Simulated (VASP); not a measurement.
## BeAg: single point with PBE

The system is BeAg.

```
CELL_PARAMETERS angstrom
2.94716 0.00000 0.00000
0.00000 2.94716 0.00000
0.00000 0.00000 2.94716
ATOMIC_POSITIONS crystal
Ag 0.00000 0.00000 0.00000
Be 0.50000 0.50000 0.50000
```

- Program: VASP 6.6.1
- Task: single point
- Functional: PBE
- Potentials or basis: VASP PAW PBE potentials, release 64 (Ag, Be)
- Cutoff: 600 eV
- k mesh: 8 × 8 × 8
- Occupations: fermi-dirac, width 0.0205 eV
- Spin: no spin polarisation
- Dipole correction: no
- Further INCAR settings: ALGO = Normal; EDIFF = 1e-06; NBANDS = 14

```
Pressure               : -0.2 GPa
Band gap on the k mesh : zero (an odd number of electrons rules out a gap without spin polarisation)
```

Levels at points of the mesh, in eV from the Fermi level:
```tsv
k point	band 3	band 4	band 5	band 6	band 7	band 8	band 9	band 10
(0.00, 0.00, 0.00)	-6.28	-4.26	-4.26	-4.26	4.80	4.80	4.80	12.26
(0.50, 0.00, 0.00)	-5.16	-5.16	-4.66	-4.18	-2.06	8.67	8.67	11.12
(0.50, 0.50, 0.00)	-4.87	-4.87	-3.56	-1.86	-1.86	3.19	3.62	8.16
(0.50, 0.50, 0.50)	-6.69	-3.52	-3.52	3.98	4.52	4.52	4.52	4.72
```

Run time: 7.6 s on 1 thread of Intel Xeon 8481C (shared host), peak memory 0.15 GiB.
